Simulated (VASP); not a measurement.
Runs of VASP 6.6.1 on SnS2. It takes space group P-3m1 (No. 164, trigonal). Conventional cell: a = 3.661 Å, b = 3.661 Å, c = 5.962 Å, α = 90.00°, β = 90.00°, γ = 120.00°. Sn (site symmetry -3m) has 6 S at 2.57 Å within 3.4 Å. S (site symmetry 3m) has 3 Sn at 2.57 Å within 3.4 Å. 

| level | k mesh | cutoff (eV) | smearing | grid for exact exchange (PRECFOCK) | share of exact exchange | screening parameter | gap on the mesh (eV) | pressure (GPa) | largest force (eV/Å) |
| --- | --- | --- | --- | --- | --- | --- | --- | --- | --- |
| HSE06 | 6 × 6 × 2 | 400 | gaussian 0.5 eV | Normal | 0.25 | 0.2079 1/Å | 2.43 | -0.3 | 0.27 |
| PBE | 6 × 6 × 4 | 500 | methfessel-paxton 0.001 eV | - | - | - | 1.51 | 3.0 | 0.21 |
| PBE-based screened hybrid with 40 % exact exchange | 6 × 6 × 2 | 400 | gaussian 0.01 eV | Normal | 0.4 | 0.3 1/Å | (b) | -1.7 | 0.47 |
| PBE | 6 × 6 × 4 | 500 | methfessel-paxton 0.5 eV | - | - | - | 1.51 | (a) | 0.23 |
| PBE | 6 × 6 × 4 | 500 | methfessel-paxton 0.05 eV | - | - | - | 1.51 | 3.0 | 0.21 |
| PBE | 6 × 6 × 4 | 500 | gaussian 0.5 eV | - | - | - | 1.51 | 3.0 | 0.21 |
| PBE-based global hybrid with 75 % exact exchange | 6 × 6 × 2 | 400 | gaussian 0.01 eV | Normal | 0.75 | - | 6.55 | -6.8 | 1.14 |

Alike in all rows: task single point; potentials or basis VASP PAW PBE potentials, release 64 (Sn_d, S); no spin polarisation; cell as given.

**Question.** Estimate the missing entries.

**Answer.** (a) 2.9; (b) 2.67.

Caveats: some runs use coarse meshes; spin-orbit coupling is left out, which moves the levels of the heavy elements; this functional lacks dispersion, which binds layers or chains, so the pressure and a relaxed spacing across them are unreliable (at least some runs); the PAW data sets were made with another functional, which shifts forces and pressure a little (at least some runs); the cell stands under pressure (at least some runs); so wide a smearing shifts energies and pressures (at least some runs).

A k mesh can miss the band edges, and the runs leave out spin-orbit coupling on Sn.

Timing: 7 timed runs behind this (inputs of 3 atoms) took 26 s to 28 min of wall time each (median 34 s), on one MPI rank of Intel Xeon Platinum 8259CL (Skylake/Cascade Lake) or Intel Xeon Platinum 8488C (Sapphire Rapids). For example: PBE single point (4 runs), 26 to 34 s each; HSE06 single point, 22 min. Launch command: `mpirun -np 1 vasp_std > vasp.out`. Each time covers all that its run computed. The hosts were shared, so the times are rough.
